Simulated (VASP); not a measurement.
MgI2, 3 atoms in the cell. The structure is cubic, space group Fm-3m (No. 225). Conventional cell: a = 7.511 Å, b = 7.511 Å, c = 7.511 Å, α = 90.00°, β = 90.00°, γ = 90.00°. Mg (site symmetry m-3m) has 8 I at 3.25 Å within 4.3 Å. I (site symmetry -43m) has 4 Mg at 3.25 Å and 6 I at 3.76 Å within 4.3 Å. 

```yaml
Program: VASP 6.6.1
Task: single point
Functional: PBE
Potentials_or_basis: VASP PAW PBE potentials, release 64 (Mg, I)
Cutoff: 600 eV
k_mesh: 4 × 4 × 4
Occupations: gaussian, width 0.01 eV
Spin: no spin polarisation
Dipole_correction: no
Further_INCAR_settings: ALGO = Normal; EDIFF = 1e-06; NBANDS = 15
```

Potentials or basis: VASP PAW PBE potentials, release 64 (Mg, I).

Command:

```console
$ cat potpaw_PBE.64/Mg/POTCAR potpaw_PBE.64/I/POTCAR > POTCAR
$ mpirun -np 1 vasp_std > vasp.out
```

Hardware: 1 thread of Intel(R) Xeon(R) Processor (Emerald Rapids), on a shared host.

How long does it take, and how much memory?

Run time: 29 s on 1 thread of Intel(R) Xeon(R) Processor (Emerald Rapids), with other jobs on the host, peak memory 0.25 GiB. Counts: scf iterations 12, k points 8.
